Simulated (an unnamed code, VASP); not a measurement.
## HfSi in VASP and in the unnamed code

```
CELL_PARAMETERS angstrom
6.72574 0.00000 0.00000
0.00000 3.69482 0.00000
0.00000 0.00000 5.12156
ATOMIC_POSITIONS crystal
Hf 0.17512 0.25000 0.12536
Hf 0.32488 0.75000 0.62536
Hf 0.67512 0.25000 0.37464
Hf 0.82488 0.75000 0.87464
Si 0.04273 0.25000 0.63839
Si 0.45727 0.75000 0.13839
Si 0.54273 0.25000 0.86161
Si 0.95727 0.75000 0.36161
```

Alike in both runs: functional r2SCAN; k mesh 5 × 9 × 7; occupations fermi-dirac, width 0.1 eV; no spin polarisation.

The unnamed code relaxed the structure, and its values are those at the end. VASP's run is a single point on that final structure, the one shown.

|  | VASP | unnamed code |
| --- | --- | --- |
| version | VASP 6.6.1 | unnamed code |
| potentials or method | VASP PAW PBE potentials, release 64 (Hf_pv, Si), cutoff 520 eV | PAW plane waves |
| valence electrons in the cell | 56 | 120 |

|  | VASP | unnamed code | unnamed code less VASP |
| --- | --- | --- | --- |
| pressure (GPa) | 11.0 | 11.2 | +0.24 |
| rms of the force components (eV/Å) | 0.004 | 0.001 | -0.0032 |

VASP's potentials were made for PBE, not for r2SCAN. VASP's potentials hold 56 valence electrons a cell and the unnamed code's 120, so a difference there can come from the potentials and not from the codes. The unnamed code's warnings: stress scf threshold loose.

Spin-orbit coupling is off throughout.

Cost of the runs:

|  | VASP | unnamed code |
| --- | --- | --- |
| wall time | not given | 99 s |
| run on | 1 core | 2 threads |
| processor | Intel Xeon 6975P-C (Granite Rapids) | Intel Xeon Platinum 8488C (Sapphire Rapids) |
| launch command | `mpirun -np 1 vasp_std > vasp.out` | `dft run input.yaml --threads 2 --pin off --max-ram 5632MiB --backend cpu --events-out ev --progress --plain --runs-dir out` |

Each run was timed once on a host shared with other jobs, which can slow it. The unnamed code's time covers its whole relaxation, of 3 steps. The unnamed code was a development build.
